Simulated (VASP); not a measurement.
Here is a VASP 6.6.1 calculation.

Contents of INCAR:

```
ALGO = Normal
EDIFF = 1E-6
ENCUT = 520
GGA = PE
ISIF = 2
ISMEAR = 0
ISYM = 0
LASPH = T
LCHARG = F
LREAL = F
LWAVE = F
NBANDS = 16
NELM = 80
PREC = Accurate
SIGMA = 0.02
```

File KPOINTS:

```
k-points
0
Gamma
  7 5 13
```

File POSCAR:

```
GaP
1.0
    3.8677061084      0.0000000002      0.0000088707
    0.0000000002      5.4697624296     -0.0002137107
   -1.9338485555      2.7348045793      1.9532262294
Ga P
1 1
Direct
    0.0000001940     -0.0007041070      0.0000009580
    0.4999998060      0.2507041070     -0.0000009580
```

Potentials or basis: VASP PAW PBE potentials, release 64 (Ga_d, P).

Launch:

```sh
$ cat potpaw_PBE.64/Ga_d/POTCAR potpaw_PBE.64/P/POTCAR > POTCAR
$ mpirun -np 1 vasp_std > vasp.out
```

(1) What does it give for the pressure?

(2) Estimate the largest force.

(3) Estimate the band gap on the k mesh.

Results:

(1) 0.7 GPa.

(2) 0.003 eV/Å.

(3) 1.61 eV, indirect (least direct gap 1.62 eV).

Cost: the PBE single point behind this (2 atoms in its input) took 75 s (wall time) on one MPI rank of Intel Xeon 6975P-C (Granite Rapids). The host was shared with other jobs.
